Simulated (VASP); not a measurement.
## Re: density of states with PBE

The system is Re, a slab with vacuum.

```
Re
1.0
     2.57708    0.00000    0.00000
    -1.28854    2.23182    0.00000
     0.00000    0.00000   16.00000
Re
1
Direct
  0.00000 0.00000 0.50000
```

```json
{"Program": "VASP 6.6.1", "Task": "density of states", "Functional": "PBE", "Potentials or basis": "VASP PAW PBE potentials, release 64 (Re)", "Cutoff": "520 eV", "k mesh": "15 × 15 × 1", "Occupations": "fermi-dirac, width 0.03 eV", "Spin": "no spin polarisation", "Dipole correction": "yes", "k mesh for the DOS": "23 × 23 × 1", "Occupations for the DOS": "tetrahedron", "Further INCAR settings": "ALGO = Normal; EDIFF = 1e-06; NBANDS = 10"}
```

```json
{
 "Valence electrons inside the program's atomic spheres": "Re 5.98"
}
```

Levels at points of the mesh, in eV from the Fermi level:
```
           k point  band 1  band 2  band 3  band 4  band 5  band 6  band 7  band 8  band 9
(0.00, 0.00, 0.00)   -7.77   -2.43   -1.26   -1.26    0.50    2.91    2.91    5.29    5.89
```

Wall time 2 min on 1 thread of AMD EPYC 7R13, on a shared host, peak memory 0.19 GiB.

Caveat: spin-orbit coupling is left out, which moves the levels of the heavy elements.
